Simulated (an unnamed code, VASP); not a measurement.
# Mg in VASP and in the unnamed code

```
Mg
1.0
     1.63414    0.94347    5.03476
    -1.63414    0.94347    5.03476
     0.00000   -1.88694    5.03476
Mg
2
Direct
  0.25002 0.25002 0.25002
  0.74998 0.74998 0.74998
```

Alike in both runs: functional PBE; k mesh 6 × 6 × 6; occupations gaussian, width 0.1 eV; no spin polarisation.

The unnamed code relaxed the structure, and its values are those at the end. VASP's run is a single point on that final structure, the one shown.

```csv
,VASP,unnamed code
version,VASP 6.6.1,unnamed code
potentials or method,"VASP PAW PBE potentials, release 64 (Mg)","scalar-relativistic, plane waves, PAW"
plane-wave cutoff (eV),600,420
valence electrons in the cell,4,20
```

```csv
,VASP,unnamed code,unnamed code less VASP
gap on the k mesh at the Fermi level (eV),none,none,-
pressure (GPa),-0.2,-0.1,+0.12
```

A gap of «none» marks a metal or a gap that the smearing closes. VASP's potentials hold 4 valence electrons a cell and the unnamed code's 20, so a difference there can come from the potentials and not from the codes.

The k mesh is coarse, so the values compare programs but aren't converged.
